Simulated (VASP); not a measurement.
# TiTe2: single point with PBE

The system is TiTe2.

```
Ti Te
1.0
     3.72312    0.00000    0.00000
    -1.86156    3.22432    0.00000
     0.00000    0.00000    6.49911
Ti Te
1 2
Cartesian
  0.0000 0.0000 0.0000
  0.0000 2.1495 1.7307
  1.8616 1.0748 4.7684
```

```yaml
Program: VASP 6.6.1
Task: single point
Functional: PBE
Potentials_or_basis: VASP PAW PBE potentials, release 64 (Ti_sv, Te)
Cutoff: 520 eV
k_mesh: 12 × 12 × 8
Occupations: gaussian, width 0.03 eV
Spin: no spin polarisation
```

```json
{"Pressure": "2.0 GPa", "Largest force": "0.011 eV/Å", "Band gap on the k mesh": "zero (bands 12 and 13 overlap by 0.78 eV)"}
```

Forces on the atoms (eV/Å):
```
Ti   0.000  0.000  0.000
Te   0.000  0.000  0.011
Te   0.000  0.000 -0.011
```

Levels at points of the mesh, in eV from the Fermi level:
| k point | band 9 | band 10 | band 11 | band 12 | band 13 | band 14 | band 15 | band 16 |
| --- | --- | --- | --- | --- | --- | --- | --- | --- |
| (0.00, 0.00, 0.00) | -1.61 | 0.25 | 0.41 | 0.41 | 0.51 | 1.20 | 1.20 | 3.09 |
| (0.50, 0.00, 0.00) | -2.83 | -2.48 | -1.74 | -1.11 | -0.04 | 1.21 | 1.57 | 2.40 |
| (0.00, 0.00, 0.50) | -1.54 | -1.54 | 0.40 | 0.40 | 0.85 | 0.85 | 1.01 | 3.56 |
| (0.50, 0.00, 0.50) | -2.54 | -2.04 | -1.02 | -0.53 | -0.37 | 1.21 | 1.55 | 2.60 |

It took 5.4 min on 1 thread of AMD EPYC 7R13, on a shared host, peak memory 0.33 GiB.

Caveat: spin-orbit coupling is left out, which moves the levels of the heavy elements; this functional lacks dispersion, which binds layers or chains, so the pressure and a relaxed spacing across them are unreliable.
